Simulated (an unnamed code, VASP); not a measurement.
**Ir: VASP beside the unnamed code**

The input POSCAR:

```
Ir
1.0
    0.0000000000      1.8828426530      1.8828426530
    1.8828426530      0.0000000000      1.8828426530
    1.8828426530      1.8828426530      0.0000000000
Ir
1
Direct
    0.0000000000      0.0000000000      0.0000000000
```

File INCAR.step1:

```
ALGO = Normal
EDIFF = 1E-5
ENCUT = 620
GGA = PE
GGA_COMPAT = F
ISMEAR = 0
LASPH = T
LCHARG = F
LREAL = F
LWAVE = T
NBANDS = 14
NELM = 120
PREC = Accurate
SIGMA = 0.1
```

Contents of INCAR.step2:

```
ALGO = Normal
EDIFF = 1E-6
ENCUT = 620
GGA_COMPAT = F
ISIF = 2
ISMEAR = 0
ISTART = 1
LASPH = T
LCHARG = F
LMIXTAU = T
LREAL = F
LWAVE = F
METAGGA = R2SCAN
NBANDS = 14
NELM = 120
PREC = Accurate
SIGMA = 0.1
```

KPOINTS

```
k-points
0
Gamma
  18 18 18
```

Input for the unnamed code:

```yaml
crystal:
  lattice:
    - [0.0, 1.8828426527, 1.8828426527]
    - [1.8828426527, 0.0, 1.8828426527]
    - [1.8828426527, 1.8828426527, 0.0]
  atoms:
    - { symbol: Ir, position: [0.0, 0.0, 0.0] }
basis:
  ecutwfc: 500
kpoints:
  mp_grid: { grid: [18, 18, 18] }
hamiltonian:
  xc: r2scan
scf:
  occupations: { method: gaussian, width: 0.1 }
output:
  forces: true
  stress: true
  eigenvalues: true
  write_density: true
  write_potential: true
  elf: true
  volumetric_format: npy
```

Alike in both runs: task single point; functional r2SCAN; k mesh 18 × 18 × 18; occupations gaussian, width 0.1 eV; no spin polarisation.

```csv
,VASP,unnamed code
version,VASP 6.6.1,unnamed code
potentials or method,"VASP PAW PBE potentials, release 64 (Ir_sv_GW)","scalar-relativistic, plane waves, PAW"
plane-wave cutoff (eV),620,500
valence electrons in the cell,17,17
```

The unnamed code gave:

* gap on the k mesh at the Fermi level (eV): none
* pressure (GPa): 27.3

**Question.** Estimate VASP's values.

**Answer.** gap on the k mesh at the Fermi level (eV): none; pressure (GPa): 26.3.

VASP's potentials were made for PBE, not for r2SCAN. A gap of «none» marks a metal or a gap that the smearing closes.

Spin-orbit coupling is off throughout.

How long it took:

|  | VASP | unnamed code |
| --- | --- | --- |
| wall time | not given | 4 s |
| run on | 1 core | 1 thread |
| processor | Intel Xeon Platinum 8259CL (Skylake/Cascade Lake) | Arm Neoverse V2 |
| launch command | `mpirun -np 1 vasp_std > vasp.out` | `dft run input.yaml --threads 1 --pin off --max-ram 2560MiB --backend cpu --events-out ev --progress --plain --runs-dir out` |

Each run was timed once on a shared host, so it is rough. A run may also have computed things that aren't shown. The unnamed code was a development build.
